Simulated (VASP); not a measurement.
Wanted: the native input for a VASP 6.6.1 run.

| Quantity | Value |
| --- | --- |
| Task | single point |
| Functional | PBE |
| Potentials or basis | VASP PAW PBE potentials, release 64 (Ta_pv, Bi_d, O) |
| Cutoff | 600 eV |
| k mesh | 4 × 4 × 3 |
| Occupations | gaussian, width 0.15 eV |
| Spin | no spin polarisation |
| Dipole correction | no |
| Further INCAR settings | ALGO = Normal; EDIFF = 1e-06; NBANDS = 23 |

The structure of TaBiO lies in POSCAR:

```
TaBiO
1.0
    2.8670312352     -2.9335256533      0.6140552606
    2.8670312352      2.9335256533      0.6140552606
   -0.8160446675      0.0000000000      3.7666767347
Ta Bi O
1 1 1
Direct
    0.0000000000      0.0000000000      0.5000000000
    0.5000000000      0.5000000000      0.5000000000
    0.0000000000      0.0000000000      0.0000000000
```

The cell was generated, and may not be a known phase.

These files were run (other wordings do the same):

INCAR

```
  PREC = Accurate
  ENCUT = 600
  EDIFF = 1E-6
  ISMEAR = 0
  SIGMA = 0.15
  LREAL = F
  LASPH = T
  NELM = 120
  ALGO = Normal
  ISIF = 2
  LWAVE = F
  LCHARG = F
  GGA = PE
  NBANDS = 23
  GGA_COMPAT = F
```

KPOINTS

```
Automatic mesh
0
Gamma
  4 4 3
```

Potentials or basis: VASP PAW PBE potentials, release 64 (Ta_pv, Bi_d, O).

The run is started by

```console
$ cat potpaw_PBE.64/Ta_pv/POTCAR potpaw_PBE.64/Bi_d/POTCAR potpaw_PBE.64/O/POTCAR > POTCAR
$ mpirun -np 1 vasp_std > vasp.out
```

It gave:

- Pressure: 0.1 GPa
- Band gap on the k mesh: zero (bands 16 and 17 overlap by 0.63 eV)

Caveat: the k points lie up to 0.54 Å⁻¹ apart, too coarse for converged energies and pressures of a metal; spin-orbit coupling is left out, which moves the levels of the heavy elements.

It took 22 s on 1 thread of Intel Xeon 8481C (shared host), peak memory 0.21 GiB.
